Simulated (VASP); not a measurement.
# SnB17N18 (a cell with a defect) in VASP: further runs

Runs on SnB17N18 (a cell with a defect). Level: PBE. Tasks: relaxation of the atoms.

Program: VASP 6.6.1. These are calculated values, not measurements. Logs are shortened: lines on timing, memory, paths and dates and some standing lists are left out, and cuts for length are marked.

### 1 The cell of the first run

The cell holds a defect, 36 atoms: a = 7.465 Å, b = 7.465 Å, c = 6.495 Å, α = 90.00°, β = 90.00°, γ = 120.00°.

### 2 Relaxation of the atoms, PBE

Input file INCAR:

```
  PREC = Accurate
  ENCUT = 520
  EDIFF = 1E-7
  ISMEAR = -1
  SIGMA = 0.01
  LREAL = Auto
  LASPH = True
  NELM = 120
  ALGO = Normal
  ISIF = 2
  LWAVE = False
  LCHARG = False
  GGA = PE
  IBRION = 2
  NSW = 100
  EDIFFG = -0.03
  NELECT = 156.0
  GGA_COMPAT = False
  NELMIN = 4
```

Input file KPOINTS:

```
Automatic mesh
0
Gamma
  1 1 1
  0.25 0.25 0.25
```

Input file POSCAR:

```
SnB17N18
1.0
    7.4650312800      0.0000000000      0.0000000000
   -3.7325156400      6.4649067300      0.0000000000
    0.0000000000      0.0000000000      6.4954828800
B N Sn
17 18 1
Direct
    0.1111111100      0.2222222200      0.2500000000
    0.2222222200      0.1111111100      0.7500000000
    0.1111111100      0.5555555600      0.2500000000
    0.2222222200      0.4444444400      0.7500000000
    0.1111111100      0.8888888900      0.2500000000
    0.2222222200      0.7777777800      0.7500000000
    0.4444444400      0.2222222200      0.2500000000
    0.5555555600      0.1111111100      0.7500000000
    0.4444444400      0.5555555600      0.2500000000
    0.4444444400      0.8888888900      0.2500000000
    0.5555555600      0.7777777800      0.7500000000
    0.7777777800      0.2222222200      0.2500000000
    0.8888888900      0.1111111100      0.7500000000
    0.7777777800      0.5555555600      0.2500000000
    0.8888888900      0.4444444400      0.7500000000
    0.7777777800      0.8888888900      0.2500000000
    0.8888888900      0.7777777800      0.7500000000
    0.1111111100      0.2222222200      0.7500000000
    0.2222222200      0.1111111100      0.2500000000
    0.1111111100      0.5555555600      0.7500000000
    0.2222222200      0.4444444400      0.2500000000
    0.1111111100      0.8888888900      0.7500000000
    0.2222222200      0.7777777800      0.2500000000
    0.4444444400      0.2222222200      0.7500000000
    0.5555555600      0.1111111100      0.2500000000
    0.4444444400      0.5555555600      0.7500000000
    0.5555555600      0.4444444400      0.2500000000
    0.4444444400      0.8888888900      0.7500000000
    0.5555555600      0.7777777800      0.2500000000
    0.7777777800      0.2222222200      0.7500000000
    0.8888888900      0.1111111100      0.2500000000
    0.7777777800      0.5555555600      0.7500000000
    0.8888888900      0.4444444400      0.2500000000
    0.7777777800      0.8888888900      0.7500000000
    0.8888888900      0.7777777800      0.2500000000
    0.5555555600      0.4444444400      0.7500000000
```

Potentials or basis: VASP PAW PBE potentials, release 64 (B, N, Sn_d).

On the command line:

```
$ cat potpaw_PBE.64/B/POTCAR potpaw_PBE.64/N/POTCAR potpaw_PBE.64/Sn_d/POTCAR > POTCAR
$ mpirun -np 1 vasp_std > vasp.out
```

OUTCAR:

```text
PREC = Accurate
   ENCUT = 520
   EDIFF = 1E-7
   ISMEAR = -1
   LREAL = Auto
   LASPH = True
   NELM = 120
   ISIF = 2
   GGA = PE
   IBRION = 2
   NSW = 100
   EDIFFG = -0.03
   NELECT = 156.0
   NELMIN = 4

 ion  position               nearest neighbor table
   1  0.111  0.222  0.250-  19 1.44  31 1.44  21 1.44
   2  0.222  0.111  0.750-  18 1.44  24 1.44  22 1.44  36 2.49
   3  0.111  0.556  0.250-  33 1.44  23 1.44  21 1.44
   4  0.222  0.444  0.750-  26 1.44  18 1.44  20 1.44  36 2.49
   5  0.111  0.889  0.250-  23 1.44  35 1.44  19 1.44
   6  0.222  0.778  0.750-  22 1.44  28 1.44  20 1.44
   7  0.444  0.222  0.250-  19 1.44  27 1.44  25 1.44
   8  0.556  0.111  0.750-  30 1.44  28 1.44  24 1.44  36 2.49
   9  0.444  0.556  0.250-  21 1.44  29 1.44  27 1.44
  10  0.444  0.889  0.250-  23 1.44  25 1.44  29 1.44
  11  0.556  0.778  0.750-  34 1.44  26 1.44  28 1.44  36 2.49
  12  0.778  0.222  0.250-  31 1.44  25 1.44  33 1.44
  13  0.889  0.111  0.750-  30 1.44  18 1.44  34 1.44
  14  0.778  0.556  0.250-  27 1.44  35 1.44  33 1.44
  15  0.889  0.444  0.750-  20 1.44  30 1.44  32 1.44  36 2.49
  16  0.778  0.889  0.250-  35 1.44  29 1.44  31 1.44
  17  0.889  0.778  0.750-  34 1.44  22 1.44  32 1.44  36 2.49
  18  0.111  0.222  0.750-   2 1.44  13 1.44   4 1.44
  19  0.222  0.111  0.250-   1 1.44   7 1.44   5 1.44
  20  0.111  0.556  0.750-  15 1.44   6 1.44   4 1.44
  21  0.222  0.444  0.250-   9 1.44   1 1.44   3 1.44
  22  0.111  0.889  0.750-   6 1.44  17 1.44   2 1.44
  23  0.222  0.778  0.250-   5 1.44  10 1.44   3 1.44
[... 10 lines left out ...]
  34  0.778  0.889  0.750-  17 1.44  11 1.44  13 1.44
  35  0.889  0.778  0.250-  16 1.44   5 1.44  14 1.44
  36  0.556  0.444  0.750-  32 1.44  24 1.44  26 1.44  15 2.49   8 2.49  17 2.49   2 2.49   4 2.49
                            11 2.49

  LATTYP: Found a hexagonal cell.
 ALAT       =     7.4650312800
 C/A-ratio  =     0.8701213212

  Lattice vectors:

 A1 = (   7.4650312800,   0.0000000000,   0.0000000000)
 A2 = (  -3.7325156400,   6.4649067300,   0.0000000000)
 A3 = (   0.0000000000,   0.0000000000,   6.4954828800)

Analysis of symmetry for initial positions (statically):
=====================================================================
 Subroutine PRICEL returns:
 Original cell was already a primitive cell.

 Routine SETGRP: Setting up the symmetry group for a
 hexagonal supercell.

 Subroutine GETGRP returns: Found 12 space group operations
 (whereof  2 operations were pure point group operations)
 out of a pool of 24 trial point group operations.

The static configuration has the point symmetry C_1h.
 The point group associated with its full space group is D_3h.

Analysis of symmetry for dynamics (positions and initial velocities):
=====================================================================
 Subroutine PRICEL returns:
 Original cell was already a primitive cell.

 Routine SETGRP: Setting up the symmetry group for a
 hexagonal supercell.

 Subroutine GETGRP returns: Found 12 space group operations
 (whereof  2 operations were pure point group operations)
 out of a pool of 24 trial point group operations.

The dynamic configuration has the point symmetry C_1h.
 The point group associated with its full space group is D_3h.

 Subroutine INISYM returns: Found 12 space group operations
 (whereof  2 operations are pure point group operations),
 and found     1 'primitive' translations

----------------------------------------------------------------------------------------

                                     Primitive cell

  volume of cell :     313.4768

  direct lattice vectors                    reciprocal lattice vectors
     7.465031280  0.000000000  0.000000000     0.133957912  0.077340636  0.000000000
    -3.732515640  6.464906730  0.000000000     0.000000000  0.154681273  0.000000000
     0.000000000  0.000000000  6.495482880     0.000000000  0.000000000  0.153953142

  length of vectors
     7.465031280  7.465031281  6.495482880     0.154681273  0.154681273  0.153953142

  position of ions in fractional coordinates (direct lattice)
     0.111111110  0.222222220  0.250000000
     0.222222220  0.111111110  0.750000000
     0.111111110  0.555555560  0.250000000
     0.222222220  0.444444440  0.750000000
     0.111111110  0.888888890  0.250000000
     0.222222220  0.777777780  0.750000000
[... 28 lines left out ...]
     0.888888890  0.777777780  0.250000000
     0.555555560  0.444444440  0.750000000

  ion indices of the primitive-cell ions
   primitive index   ion index
                 1           1
                 2           2
                 3           3
                 4           4
                 5           5
                 6           6
[... 28 lines left out ...]
                35          35
                36          36

----------------------------------------------------------------------------------------

 KPOINTS: Automatic mesh

Automatic generation of k-mesh.
 Grid dimensions read from file:
 generate k-points for:    1    1    1

 Generating k-lattice:

  Cartesian coordinates                     Fractional coordinates (reciprocal lattice)
     0.133957912  0.077340636  0.000000000     1.000000000  0.000000000  0.000000000
     0.000000000  0.154681273  0.000000000     0.000000000  1.000000000  0.000000000
     0.000000000  0.000000000  0.153953142     0.000000000  0.000000000  1.000000000

  Length of vectors
     0.154681273  0.154681273  0.153953142

  Shift w.r.t. Gamma in fractional coordinates (k-lattice)
     0.250000000  0.250000000  0.250000000

 Subroutine IBZKPT returns following result:
 ===========================================

 Found      1 irreducible k-points:

 Following reciprocal coordinates:
            Coordinates               Weight
  0.250000  0.250000  0.250000     12.000000
   k-points           NKPTS =      1   k-points in BZ     NKDIM =      1   number of bands    NBANDS=     97
   number of dos      NEDOS =    301   number of ions     NIONS =     36
   total plane-waves  NPLWV = 150528
   dimension x,y,z NGX =    56 NGY =   56 NGZ =   48
   dimension x,y,z NGXF=   112 NGYF=  112 NGZF=   96
   ions per type =              17  18   1
   NGX,Y,Z   is equivalent  to a cutoff of  12.47, 12.47, 12.29 a.u.
   NGXF,Y,Z  is equivalent  to a cutoff of  24.94, 24.94, 24.57 a.u.
 SYSTEM =  unknown system
   PREC   = accura    normal or accurate (medium, high low for compatibility)
   ISTART =      0    job   : 0-new  1-cont  2-samecut
   ICHARG =      2    charge: 1-file 2-atom 10-const
   ISPIN  =      1    spin polarized calculation?
   LNONCOLLINEAR =      F non collinear calculations
   LSORBIT =      F    spin-orbit coupling
   LASPH  =      T    aspherical Exc in radial PAW
   ENCUT  =  520.0 eV  38.22 Ry    6.18 a.u.  13.88 13.88 12.08*2*pi/ulx,y,z
   NELM   =    120;   NELMIN=  4; NELMDL= -5     # of ELM steps
   EDIFF  = 0.1E-06   stopping-criterion for ELM
   LREAL  =      T    real-space projection
   EDIFFG = -.3E-01   stopping-criterion for IOM
   NSW    =    100    number of steps for IOM
   IBRION =      2    ionic relax: 0-MD 1-quasi-New 2-CG
   NFREE  =      1    steps in history (QN), initial steepest desc. (CG)
   ISIF   =      2    stress and relaxation
   ISYM   =      2    0-nonsym 1-usesym 2-fastsym
   POTIM  = 0.5000    time-step for ionic-motion
   TEBEG  =    0.0;   TEEND  =   0.0 temperature during run
   PSTRESS=    0.0 pullay stress
   NELECT =     156.0000    total number of electrons
   NUPDOWN=      -1.0000    fix difference up-down
   EMIN   =  10.00;   EMAX   =-10.00  energy-range for DOS
   EFERMI =   0.00;   METHOD = LEGACY
   ISMEAR =    -1;   SIGMA  =   0.01  broadening in eV -4-tet -1-fermi 0-gaus
   EFERMI_NEDOS =   21; number of points for ismear=-14 and -15
   IALGO  =     38    algorithm
   IMIX   =      4    mixing-type and parameters
     AMIX     =   0.40;   BMIX     =  1.00
     AMIX_MAG =   1.60;   BMIX_MAG =  1.00
  volume/ion in A,a.u.               =       8.71        58.76
  Fermi-wavevector in a.u.,A,eV,Ry     =   1.297322  2.451584 22.899223  1.683045
  Thomas-Fermi vector in A             =   2.428722
   LORBIT       =      0    0 simple, 1 ext, 2 COOP (PROOUT), +10 PAW based schemes
   GGA     = PE    functional components
   LHFCALC =     F    Hartree Fock is set to
   AEXX    =    0.0000 exact exchange contribution
   IVDW    =     0    specifies the selected vdW correction
   LEPSILON=     F    determine dielectric tensor
   LRPA    =     F    only Hartree local field effects (RPA)
 conjugate gradient relaxation of ions
 non-spin polarized calculation
  energy-cutoff  :      520.00
  volume of cell :      313.48
 maximum number of plane-waves:      8452
 NGX is ok and might be reduce to    56

--------------------------------------- Ionic step        1  -------------------------------------------

 number of electron     156.0000007 magnetization

 Free energy of the ion-electron system (eV)
  ---------------------------------------------------
  ext. energy  EPLUGINS =         0.00000000
  ---------------------------------------------------
  free energy    TOTEN  =      -272.76574050 eV

  energy without entropy =     -272.75712922  energy(sigma->0) =     -272.76143486

------------------------ aborting loop because EDIFF is reached ----------------------------------------

  FORCE on cell =-STRESS in cart. coord.  units (eV):
  Direction    XX          YY          ZZ          XY          YZ          ZX
  --------------------------------------------------------------------------------------
  -------------------------------------------------------------------------------------
  Total      140.8258273    140.8258273     12.7829271     -0.0000000     -0.0000000     -0.0000000
  in kB      719.7597483    719.7597486     65.3334447     -0.0000000     -0.0000000     -0.0000000
  external PRESSURE =     501.6176472 kB  Pullay stress =       0.0000000 kB
[... 191 lines left out ...]
  FREE ENERGIE OF THE ION-ELECTRON SYSTEM (eV)
  ---------------------------------------------------
  free  energy   TOTEN  =      -290.5977848408 eV

  energy  without entropy=     -290.5967958263  energy(sigma->0) =     -290.59729033

[... ionic steps 4 to 11 ...]

--------------------------------------- Ionic step       12  -------------------------------------------

 number of electron     156.0000001 magnetization

------------------------ aborting loop because EDIFF is reached ----------------------------------------
[... 135 lines left out ...]
--------------------------------------- Ionic step       14  -------------------------------------------

 number of electron     156.0000001 magnetization

 Free energy of the ion-electron system (eV)
  ---------------------------------------------------
  ext. energy  EPLUGINS =         0.00000000
  ---------------------------------------------------
  free energy    TOTEN  =      -291.87754577 eV

  energy without entropy =     -291.86390755  energy(sigma->0) =     -291.87072666

 E-fermi :   7.6483     XC(G=0): -10.5613

 val. band max:        7.6271419360   @ k =   0.2500   0.2500   0.2500
 cond. band min:       7.6695026094   @ k =   0.2500   0.2500   0.2500
 fundamental gap:      0.0423606735
 Fermi energy:         7.6483222525

 k-point     1 :       0.2500    0.2500    0.2500
  band No.  band energies     occupation
      1     -17.1485      2.00000
      2     -17.1376      2.00000
      3     -16.9912      2.00000
      4     -16.2166      2.00000
      5     -16.2166      2.00000
      6     -14.5811      2.00000
[... 82 lines left out ...]
     89      10.0149      0.00000
     90      10.2252      0.00000
 [bands above 90 left out]

------------------------ aborting loop because EDIFF is reached ----------------------------------------

  FORCE on cell =-STRESS in cart. coord.  units (eV):
  Direction    XX          YY          ZZ          XY          YZ          ZX
  --------------------------------------------------------------------------------------
  -------------------------------------------------------------------------------------
  Total       90.3164411     90.3164412     16.0428000      0.0000000     -0.0000000      0.0000000
  in kB      461.6066542    461.6066544     81.9946307      0.0000000     -0.0000000      0.0000000
  external PRESSURE =     335.0693131 kB  Pullay stress =       0.0000000 kB
[... 51 lines left out ...]
  FREE ENERGIE OF THE ION-ELECTRON SYSTEM (eV)
  ---------------------------------------------------
  free  energy   TOTEN  =      -291.8775457652 eV

  energy  without entropy=     -291.8639075544  energy(sigma->0) =     -291.87072666

 reached required accuracy - stopping structural energy minimisation
```

It took 30 min on 1 thread of Intel Xeon 8259CL, shared host; peak memory 0.44 GiB.

What came out:

| Property | Result |
| --- | --- |
| Free energy | -291.8775 eV |
| Largest force after relaxing | 0.016 eV/Å |

Forces in eV/Å, atoms in the order of the input:
```
B   -0.002 -0.001  0.000
B    0.005  0.011  0.000
B    0.000 -0.006  0.000
B    0.012 -0.001  0.000
B   -0.005  0.003  0.000
B    0.000  0.000  0.000
B    0.000 -0.001  0.000
B   -0.005  0.011  0.000
B   -0.001  0.000  0.000
B    0.005  0.003  0.000
B    0.007 -0.010  0.000
B    0.002 -0.001  0.000
B    0.000  0.000  0.000
B    0.001  0.000  0.000
B   -0.012 -0.001  0.000
B    0.000  0.003  0.000
B   -0.007 -0.010  0.000
N    0.010  0.006  0.000
N   -0.001 -0.005  0.000
N    0.000  0.010  0.000
N   -0.005  0.001  0.000
N    0.009 -0.005  0.000
N    0.000  0.000  0.000
N    0.000 -0.016  0.000
N    0.001 -0.005  0.000
N   -0.013  0.008  0.000
N    0.000  0.000  0.000
N   -0.009 -0.005  0.000
N   -0.003  0.004  0.000
N   -0.010  0.006  0.000
N    0.000  0.000  0.000
N    0.013  0.008  0.000
N    0.005  0.001  0.000
N    0.000 -0.011  0.000
N    0.003  0.004  0.000
Sn   0.000  0.000  0.000
```

Final structure:
```
B N Sn
1.0
     7.46503    0.00000    0.00000
    -3.73252    6.46491    0.00000
     0.00000    0.00000    6.49548
B N Sn
17 18 1
Direct
  0.11097 0.22215 0.25000
  0.21017 0.09920 0.75000
  0.11119 0.55572 0.25000
  0.21017 0.44430 0.75000
  0.11119 0.88881 0.25000
  0.22222 0.77778 0.75000
  0.44407 0.22147 0.25000
  0.55570 0.09920 0.75000
  0.44407 0.55593 0.25000
  0.44428 0.88881 0.25000
  0.55570 0.78983 0.75000
  0.77785 0.22215 0.25000
  0.88889 0.11111 0.75000
  0.77853 0.55593 0.25000
  0.90080 0.44430 0.75000
  0.77785 0.88903 0.25000
  0.90080 0.78983 0.75000
  0.11078 0.22205 0.75000
  0.22206 0.11105 0.25000
  0.11211 0.55755 0.75000
  0.22206 0.44435 0.25000
  0.11211 0.88789 0.75000
  0.22222 0.77778 0.25000
  0.41689 0.16712 0.75000
  0.55565 0.11105 0.25000
  0.41689 0.58311 0.75000
  0.55556 0.44444 0.25000
  0.44245 0.88789 0.75000
  0.55565 0.77794 0.25000
  0.77795 0.22205 0.75000
  0.88889 0.11111 0.25000
  0.83288 0.58311 0.75000
  0.88895 0.44435 0.25000
  0.77795 0.88922 0.75000
  0.88895 0.77794 0.25000
  0.55556 0.44444 0.75000
```

Caveat: the k points lie up to 0.97 Å⁻¹ apart, too coarse for converged energies, forces and pressures; the cell carries a net charge on a neutralising background, which shifts energy and pressure; the cell is charged against a uniform background, so pressure and absolute levels hang on convention; spin-orbit coupling is left out, which moves the levels of the heavy elements.

(Part 1 of 2 ends here.)
